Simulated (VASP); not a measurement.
CoSi: single point with r2SCAN

Crystal: CoSi.

```
Co Si
1.0
     4.38307    0.00000    0.00000
     0.00000    4.38307    0.00000
     0.00000    0.00000    4.38307
Co Si
4 4
Direct
  0.14568 0.14568 0.14568
  0.35432 0.85432 0.64568
  0.64568 0.35432 0.85432
  0.85432 0.64568 0.35432
  0.84361 0.84361 0.84361
  0.65639 0.15639 0.34361
  0.34361 0.65639 0.15639
  0.15639 0.34361 0.65639
```

```json
{
 "Program": "VASP 6.6.1",
 "Task": "single point",
 "Functional": "r2SCAN",
 "Potentials or basis": "VASP PAW PBE potentials, release 64 (Co, Si)",
 "Cutoff": "520 eV",
 "k mesh": "8 × 8 × 8",
 "Occupations": "gaussian, width 0.1 eV",
 "Spin": "no spin polarisation"
}
```

| Property | Result |
| --- | --- |
| Pressure | 0.1 GPa |
| Largest force | 0.004 eV/Å |
| Band gap on the k mesh | zero (bands 26 and 27 overlap by 0.21 eV) |

Forces in eV/Å, atoms in the order of the input:
```
Co   0.002  0.002  0.002
Co  -0.002 -0.002  0.002
Co   0.002 -0.002 -0.002
Co  -0.002  0.002 -0.002
Si   0.002  0.002  0.002
Si  -0.002 -0.002  0.002
Si   0.002 -0.002 -0.002
Si  -0.002  0.002 -0.002
```

Levels at points of the mesh, in eV from the Fermi level:
| k point | band 24 | band 25 | band 26 | band 27 | band 28 | band 29 |
| --- | --- | --- | --- | --- | --- | --- |
| (0.00, 0.00, 0.00) | -0.90 | -0.03 | -0.03 | -0.03 | 2.84 | 2.84 |
| (0.50, 0.00, 0.00) | -0.74 | -0.54 | -0.54 | 1.07 | 1.07 | 1.69 |
| (0.50, 0.50, 0.00) | -1.13 | -0.07 | -0.07 | 0.66 | 0.66 | 2.26 |
| (0.50, 0.50, 0.50) | -1.37 | -0.23 | -0.23 | -0.23 | -0.23 | 6.07 |

Run time: 2.9 min on 1 thread of Intel(R) Xeon(R) 6975P-C (Granite Rapids) (shared host), peak memory 0.28 GiB.

Caveat: the PAW data sets were made with another functional, which shifts forces and pressure a little; the run has no spin polarisation. Spin polarisation is off, so any magnetic state and its effect on volume and gap are missing.
